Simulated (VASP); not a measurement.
Write the native input for VASP 6.6.1 that does the following.

```yaml
Task: single point
Functional: PBE
Potentials_or_basis: VASP PAW PBE potentials, release 64 (Zn, H)
Cutoff: 500 eV
k_mesh: 4 × 4 × 4
Occupations: gaussian, width 0.1 eV
Spin: no spin polarisation
Dipole_correction: no
Further_INCAR_settings: ALGO = Normal; EDIFF = 1e-06; NBANDS = 18
```

The structure of ZnH6 lies in POSCAR:

```
ZnH6
1.0
    3.8832901600      0.0000000000      0.0000000000
    0.0000000000      3.8832901600      0.0000000000
    0.0000000000      0.0000000000      3.8832901600
Zn H
1 6
Direct
    0.0000000000      0.0000000000      0.0000000000
    0.2043000000      0.5000000000      0.5000000000
    0.5000000000      0.2043000000      0.5000000000
    0.7957000000      0.5000000000      0.5000000000
    0.5000000000      0.7957000000      0.5000000000
    0.5000000000      0.5000000000      0.2043000000
    0.5000000000      0.5000000000      0.7957000000
```

These files were run (other wordings do the same):

INCAR

```
SYSTEM = ZnH6
PREC     = Accurate       ! precision mode
ENCUT    = 500            ! plane-wave cutoff, eV
EDIFF    = 1E-6           ! SCF threshold, eV
ISMEAR   = 0              ! smearing method
SIGMA    = 0.1            ! smearing width, eV
LREAL    = .False.        ! projectors in reciprocal space
LASPH    = .True.         ! aspherical terms in the spheres
NELM     = 120            ! most SCF steps
ALGO     = Normal         ! electronic algorithm
ISIF     = 2              ! what is computed and relaxed
LWAVE    = .False.        ! write WAVECAR
LCHARG   = .False.        ! write CHGCAR
GGA      = PE             ! functional
NBANDS   = 18             ! bands
GGA_COMPAT= .False.
```

KPOINTS

```
Automatic mesh
0
Gamma
  4 4 4
  0 0 0
```

Potentials or basis: VASP PAW PBE potentials, release 64 (Zn, H).

Command:

```sh
$ cat potpaw_PBE.64/Zn/POTCAR potpaw_PBE.64/H/POTCAR > POTCAR
$ mpirun -np 1 vasp_std > vasp.out
```

Results of the run:

```json
{
  "Pressure": "-11.9 GPa",
  "Largest force": "1.207 eV/Å",
  "Band gap on the k mesh": "zero (band 9 reaches 0.42 eV, above the bottom of band 10 at -1.52 eV)"
}
```

Caveat: the k points lie up to 0.40 Å⁻¹ apart; forces of over 1 eV/Å act on the atoms, so gaps and moduli don't describe the material at rest.

Run time: 18 s on 1 thread of Intel Xeon 8259CL, on a shared host, peak memory 0.15 GiB.
